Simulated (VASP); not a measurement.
# SiSnGe2 (P-4m2) in VASP: further runs, part 2 of 2

VASP 6.6.1. The steps go on from the part before.

## Step 4: Single point, PBEsol

INCAR reads:

```
SYSTEM = SiSnGe2
PREC = Accurate
ENCUT = 520
EDIFF = 1E-6
ISMEAR = -1
SIGMA = 0.15
LREAL = .False.
LASPH = .True.
NELM = 80
ALGO = Normal
ISIF = 2
LWAVE = .False.
LCHARG = .False.
GGA = PS
NBANDS = 31
```

KPOINTS reads:

```
Automatic mesh
0
Gamma
  10 10 8
  0 0 0
```

POSCAR reads:

```
SiSnGe2
1.0
    4.1051233053      0.0000000000      0.0000000000
    0.0000000000      4.1051233053      0.0000000000
    0.0000000000      0.0000000000      5.8537821504
Si Sn Ge
1 1 2
Direct
    0.0000000000      0.0000000000      0.0000000000
    0.5000000000      0.5000000000      0.5000000000
    0.5000000000      0.0000000000      0.7747010120
    0.0000000000      0.5000000000      0.2252989880
```

Potentials or basis: VASP PAW PBE potentials, release 64 (Si, Sn_d, Ge_d).

The run is started by

```console
$ cat potpaw_PBE.64/Si/POTCAR potpaw_PBE.64/Sn_d/POTCAR potpaw_PBE.64/Ge_d/POTCAR > POTCAR
$ mpirun -np 1 vasp_std > vasp.out
```

OUTCAR:

```text
SYSTEM = SiSnGe2
   PREC = Accurate
   ENCUT = 520
   EDIFF = 1E-6
   ISMEAR = -1
   LREAL = .False.
   LASPH = .True.
   NELM = 80
   ISIF = 2
   GGA = PS

 ion  position               nearest neighbor table
   1  0.000  0.000  0.000-   3 2.44   4 2.44   4 2.44   3 2.44
   2  0.500  0.500  0.500-   3 2.61   4 2.61   3 2.61   4 2.61
   3  0.500  0.000  0.775-   1 2.44   1 2.44   2 2.61   2 2.61
   4  0.000  0.500  0.225-   1 2.44   1 2.44   2 2.61   2 2.61

  LATTYP: Found a simple tetragonal cell.
 ALAT       =     4.1051233053
 C/A-ratio  =     1.4259698711

  Lattice vectors:

[... 1005 lines left out ...]
 [... further k-points ...]
[... 5 lines left out ...]
  --------------------------------------------------------------------------------------
  -------------------------------------------------------------------------------------
  Total       -0.0389698     -0.0389698     -0.0406281      0.0000000      0.0000000      0.0000000
  in kB       -0.6329219     -0.6329219     -0.6598537      0.0000000      0.0000000      0.0000000
  external PRESSURE =      -0.6418992 kB  Pullay stress =       0.0000000 kB

 VOLUME and BASIS-vectors are now :
 -----------------------------------------------------------------------------
  energy-cutoff  :      520.00
  volume of cell :       98.65
      direct lattice vectors                 reciprocal lattice vectors
     4.105123305  0.000000000  0.000000000     0.243598042  0.000000000  0.000000000
     0.000000000  4.105123305  0.000000000     0.000000000  0.243598042  0.000000000
     0.000000000  0.000000000  5.853782150     0.000000000  0.000000000  0.170829726

 POSITION                                       TOTAL-FORCE (eV/Angst)
 -----------------------------------------------------------------------------------
      0.00000      0.00000      0.00000         0.000000     -0.000000      0.000000
      2.05256      2.05256      2.92689         0.000000      0.000000      0.000000
      2.05256      0.00000      4.53493        -0.000000     -0.000000     -0.002644
      0.00000      2.05256      1.31885         0.000000     -0.000000      0.002644
 -----------------------------------------------------------------------------------
    total drift:                                0.000000      0.000000     -0.000000

  FREE ENERGIE OF THE ION-ELECTRON SYSTEM (eV)
  ---------------------------------------------------
  free  energy   TOTEN  =       -19.5974605437 eV

  energy  without entropy=      -19.5744559306  energy(sigma->0) =      -19.58595824
```

OSZICAR:

```text
N       E                     dE             d eps       ncg     rms          rms(c)
DAV:   1     0.413698974438E+03    0.41370E+03   -0.22791E+04  7399   0.319E+03
DAV:   2     0.553798147836E+02   -0.35832E+03   -0.34415E+03  6517   0.772E+02
DAV:   3    -0.158212852357E+02   -0.71201E+02   -0.70296E+02  7588   0.201E+02
DAV:   4    -0.198320723931E+02   -0.40108E+01   -0.40059E+01  7600   0.548E+01
DAV:   5    -0.199277836640E+02   -0.95711E-01   -0.95706E-01  7785   0.923E+00    0.518E+00
DAV:   6    -0.196928237987E+02    0.23496E+00   -0.14948E-01  8915   0.346E+00    0.297E+00
DAV:   7    -0.195960592368E+02    0.96765E-01   -0.18103E-01  7417   0.331E+00    0.303E-01
DAV:   8    -0.195968142683E+02   -0.75503E-03   -0.21312E-02  7896   0.156E+00    0.145E-01
DAV:   9    -0.195973247919E+02   -0.51052E-03   -0.21130E-03  7519   0.308E-01    0.702E-02
DAV:  10    -0.195974292903E+02   -0.10450E-03   -0.20496E-04  9840   0.115E-01    0.311E-02
DAV:  11    -0.195974602260E+02   -0.30936E-04   -0.39365E-05  7273   0.498E-02    0.613E-03
DAV:  12    -0.195974605437E+02   -0.31770E-06   -0.36690E-06  7054   0.186E-02
   1 F= -.19597461E+02 E0= -.19585958E+02  d E =-.230046E-01
```

It took 94 s on 1 thread of Intel Xeon 6975P-C (Granite Rapids), shared host; peak memory 0.43 GiB.

Results:

```
Free energy            : -19.5975 eV
Pressure               : -0.1 GPa
Band gap on the k mesh : zero (filled and empty bands overlap)
```

Forces in eV/Å, atoms in the order of the input:
```
Si   0.000  0.000  0.000
Sn   0.000  0.000  0.000
Ge   0.000  0.000 -0.003
Ge   0.000  0.000  0.003
```

Caveat: semilocal functionals underestimate gaps, so a narrow gap can read as zero; the PAW data sets were made with another functional, which shifts forces and pressure a little; spin-orbit coupling is left out, which moves the levels of the heavy elements.

## Step 5: Single point, PBEsol (25.16 Å³/atom)

This run uses another cell than the first one, of 25.16 Å³/atom.

INCAR reads:

```
SYSTEM = SiSnGe2
PREC = Accurate
ENCUT = 520
EDIFF = 1E-7
ISMEAR = -1
SIGMA = 0.15
LREAL = .False.
LASPH = .True.
NELM = 80
ALGO = Normal
ISIF = 2
LWAVE = .False.
LCHARG = .True.
GGA = PS
LELF = .True.
LVHAR = .True.
NBANDS = 31
```

KPOINTS is that of step 4.

POSCAR reads:

```
SiSnGe2
1.0
    4.1323434433      0.0000000000      0.0000000000
    0.0000000000      4.1323434433      0.0000000000
    0.0000000000      0.0000000000      5.8924556554
Si Sn Ge
1 1 2
Direct
    0.0000000000      0.0000000000      0.0000000000
    0.5000000000      0.5000000000      0.5000000000
    0.5000000000      0.0000000000      0.7744124583
    0.0000000000      0.5000000000      0.2255875417
```

The run is started by

```console
$ cat potpaw_PBE.64/Si/POTCAR potpaw_PBE.64/Sn_d/POTCAR potpaw_PBE.64/Ge_d/POTCAR > POTCAR
$ mpirun -np 1 vasp_std > vasp.out
```

Run time: 1.7 min. Hardware: 1 thread of Intel Xeon 6975P-C (Granite Rapids), shared host; peak memory 0.43 GiB.

The run converged. Its results:

```
Free energy            : -19.5898 eV
Pressure               : -1.2 GPa
Band gap on the k mesh : zero (bands 23 and 24 overlap by 0.05 eV)
```

Forces on the atoms (eV/Å):
```
Si   0.000  0.000  0.000
Sn   0.000  0.000  0.000
Ge   0.000  0.000 -0.003
Ge   0.000  0.000  0.003
```

Levels at points of the mesh, in eV from the Fermi level:
| k point | band 20 | band 21 | band 22 | band 23 | band 24 | band 25 | band 26 | band 27 |
| --- | --- | --- | --- | --- | --- | --- | --- | --- |
| (0.00, 0.00, 0.00) | -3.02 | -0.35 | -0.12 | 0.02 | 0.02 | 0.47 | 0.94 | 2.34 |
| (0.50, 0.00, 0.00) | -3.81 | -3.53 | -2.00 | -0.94 | 1.15 | 2.47 | 4.12 | 4.13 |
| (0.50, 0.50, 0.00) | -3.16 | -2.92 | -2.92 | -2.66 | 0.33 | 0.42 | 0.42 | 1.20 |
| (0.00, 0.00, 0.50) | -2.48 | -2.48 | -1.43 | -1.43 | 0.50 | 1.02 | 2.24 | 3.05 |
| (0.50, 0.00, 0.50) | -1.95 | -1.44 | -1.35 | -0.78 | -0.04 | 0.26 | 2.89 | 3.31 |
| (0.50, 0.50, 0.50) | -3.74 | -3.69 | -3.69 | -3.68 | 3.74 | 3.74 | 4.04 | 4.04 |

Caveat: semilocal functionals underestimate gaps, so a narrow gap can read as zero; the PAW data sets were made with another functional, which shifts forces and pressure a little; spin-orbit coupling is left out, which moves the levels of the heavy elements.

## Step 6: Relaxation of cell and atoms, PBEsol

This run uses another cell than the first one, of 24.34 Å³/atom.

INCAR reads:

```
SYSTEM = SiSnGe2
PREC = Accurate ; ENCUT = 600
EDIFF = 1E-6 ; ISMEAR = 0
SIGMA = 0.1 ; LREAL = .FALSE.
LASPH = .TRUE. ; NELM = 80
ALGO = Normal ; ISIF = 3
LWAVE = .FALSE. ; LCHARG = .FALSE.
GGA = PS ; IBRION = 2
NSW = 100 ; EDIFFG = -0.05
```

KPOINTS reads:

```
Automatic mesh
0
G
  6 6 4
  0 0 0
```

POSCAR reads:

```
SiSnGe2
1.0
    4.0986137457      0.0000000000      0.0000000000
    0.0000000000      4.0986137457      0.0000000000
    0.0000000000      0.0000000000      5.7963151461
Si Sn Ge
1 1 2
Direct
    0.0000000000      0.0000000000      0.0000000000
    0.5000000000      0.5000000000      0.5000000000
    0.5000000000      0.0000000000      0.7500000000
    0.0000000000      0.5000000000      0.2500000000
```

Potentials or basis: VASP PAW PBE potentials, release 64 (Si, Sn_d, Ge_d).

The run is started by

```console
$ cat potpaw_PBE.64/Si/POTCAR potpaw_PBE.64/Sn_d/POTCAR potpaw_PBE.64/Ge_d/POTCAR > POTCAR
$ mpirun -np 1 vasp_std > vasp.out
```

Wall time 98 s (1 thread of Intel Xeon 6975P-C (Granite Rapids), shared host); peak memory 0.31 GiB.

It converged, with:

```yaml
Free_energy: -19.5655 eV
Relaxed_volume: 24.61 Å³/atom
Relaxed_cell: a = 4.116 Å, b = 4.116 Å, c = 5.810 Å, α = 90.00°, β = 90.00°, γ = 90.00°
Space_group_after_relaxing_to_0.1_Å: P-4m2 (No. 115)
Energy_gained_by_relaxing: 68.2 meV/atom
Ionic_steps: 4
Pressure_after_relaxing: 0.1 GPa
Largest_force_after_relaxing: 0.040 eV/Å
```

Forces on the atoms (eV/Å):
```
Si   0.000  0.000  0.000
Sn   0.000  0.000  0.000
Ge   0.000  0.000 -0.040
Ge   0.000  0.000  0.040
```

Stress tensor (GPa, compression positive):
```
0.08 0.00 0.00
0.00 0.08 0.00
0.00 0.00 0.29
```

Step by step:
```tsv
step	energy change (eV)	largest force (eV/Å)	pressure (GPa)	volume (Å³)
1	0.0000	1.8912	2.02	97.37
2	-0.2248	0.5848	-1.53	101.77
3	-0.2314	0.3385	-2.14	102.74
4	-0.2728	0.0402	0.15	98.43
```

Final structure:
```cif
data_structure
_symmetry_space_group_name_H-M 'P 1'
_symmetry_Int_Tables_number 1
_cell_length_a 4.1158
_cell_length_b 4.1158
_cell_length_c 5.8105
_cell_angle_alpha 90.000
_cell_angle_beta 90.000
_cell_angle_gamma 90.000
_cell_volume 98.43
loop_
_atom_site_label
_atom_site_type_symbol
_atom_site_fract_x
_atom_site_fract_y
_atom_site_fract_z
_atom_site_occupancy
Si1 Si 0.00000 0.00000 0.00000 1
Sn1 Sn 0.50000 0.50000 0.50000 1
Ge1 Ge 0.50000 0.00000 0.77528 1
Ge2 Ge 0.00000 0.50000 0.22472 1
```

Levels at points of the mesh, in eV from the Fermi level:
```
           k point  band 21  band 22  band 23  band 24  band 25  band 26
(0.00, 0.00, 0.00)    -0.36     0.01     0.01     0.02     0.46     0.94
(0.50, 0.00, 0.00)    -3.56    -2.08    -1.00     1.12     2.50     4.17
(0.50, 0.50, 0.00)    -2.95    -2.95    -2.68     0.32     0.43     0.43
(0.00, 0.00, 0.50)    -2.57    -1.48    -1.48     0.43     0.97     2.30
(0.50, 0.00, 0.50)    -1.41    -1.32    -0.82     0.02     0.36     2.94
(0.50, 0.50, 0.50)    -3.77    -3.77    -3.76     3.91     3.91     4.13
```

Caveat: the PAW data sets were made with another functional, which shifts forces and pressure a little; spin-orbit coupling is left out, which moves the levels of the heavy elements; the relaxation stopped at a loose force limit of 0.05 eV/Å, so its end isn't a converged minimum.

## Step 7: Summary

| task | cell | k mesh | cutoff (eV) | smearing | gap on the mesh (eV) | pressure (GPa) | largest force (eV/Å) |
| --- | --- | --- | --- | --- | --- | --- | --- |
| single point | a = 4.113, b = 4.113, c = 5.835 Å, 4 atoms, atomic positions A | 6 × 6 × 4 | 520 | gaussian 0.1 eV | none | -0.1 | 0.01 |
| single point | a = 4.078, b = 4.078, c = 5.815 Å, 4 atoms, atomic positions A | 10 × 10 × 8 | 520 | fermi-dirac 0.15 eV | - | 1.3 | - |
| single point | a = 4.105, b = 4.105, c = 5.854 Å, 4 atoms, atomic positions A | 10 × 10 × 8 | 520 | fermi-dirac 0.15 eV | none | -0.1 | - |
| single point | a = 4.132, b = 4.132, c = 5.892 Å, 4 atoms, atomic positions A | 10 × 10 × 8 | 520 | fermi-dirac 0.15 eV | none | -1.2 | - |
| relaxation of cell and atoms | relaxed from a = 4.099, b = 4.099, c = 5.796 Å, 4 atoms, atomic positions B | 6 × 6 × 4 | 600 | gaussian 0.1 eV | - | 0.1 | 0.04 |

Alike in all rows: level PBEsol; potentials or basis VASP PAW PBE potentials, release 64 (Si, Sn_d, Ge_d); no spin polarisation.

Caveats: the PAW data sets were made with another functional, which shifts forces and pressure a little; spin-orbit coupling is left out, which moves the levels of the heavy elements; semilocal functionals underestimate gaps, so a narrow gap can read as zero (at least some runs); the relaxation stopped at a loose force limit of 0.05 eV/Å, so its end isn't a converged minimum (at least some runs).

Absolute energies hang on the potentials; compare differences alone.
